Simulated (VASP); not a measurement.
# AgI: vibrations by perturbation theory with PBEsol

The system is AgI.

```
Ag I
1.0
     4.56053    0.00000    0.00000
    -2.28027    3.94954    0.00000
     0.00000    0.00000    7.45097
Ag I
2 2
Direct
  0.66667 0.33333 0.62746
  0.33333 0.66667 0.12746
  0.66667 0.33333 0.00254
  0.33333 0.66667 0.50254
```

```json
{"Program": "VASP 6.6.1", "Task": "vibrations by perturbation theory", "Functional": "PBEsol", "Potentials or basis": "VASP PAW PBE potentials, release 64 (Ag, I)", "Cutoff": "500 eV", "k mesh": "6 × 6 × 4", "Occupations": "gaussian, width 0.01 eV", "Spin": "no spin polarisation", "Dipole correction": "no", "Further INCAR settings": "ALGO = Normal; EDIFF = 1e-08; IBRION = 8; NSW = 1"}
```

| Item | Value |
| --- | --- |
| Electronic dielectric tensor (diagonal) | 5.76, 5.76, 5.69 |
| Born charges (mean of the diagonal) | Ag +1.21; I -1.21 e |
| Highest phonon frequency at Γ, LO-TO splitting left out | 124 cm⁻¹ |

Phonon frequencies in cm⁻¹ (negative: imaginary):
```
              q point                             frequencies
(0.000, 0.000, 0.000)  0 0 0 21 21 78 107 108 108 113 113 124
```

Electronic dielectric tensor:
```
5.76 0.00 0.00
0.00 5.76 0.00
0.00 0.00 5.69
```

Born effective charge tensors (e):
atom 1, Ag
```
1.20 0.00 0.00
0.00 1.20 0.00
0.00 0.00 1.22
```
atom 2, Ag
```
1.20 0.00 0.00
0.00 1.20 0.00
0.00 0.00 1.22
```
atom 3, I
```
-1.20  0.00  0.00
 0.00 -1.20  0.00
 0.00  0.00 -1.22
```
atom 4, I
```
-1.20  0.00  0.00
 0.00 -1.20  0.00
 0.00  0.00 -1.22
```

Run time: 25 min on 1 thread of Oxide Virtual Turin-like Processor, on a shared host, peak memory 0.63 GiB.
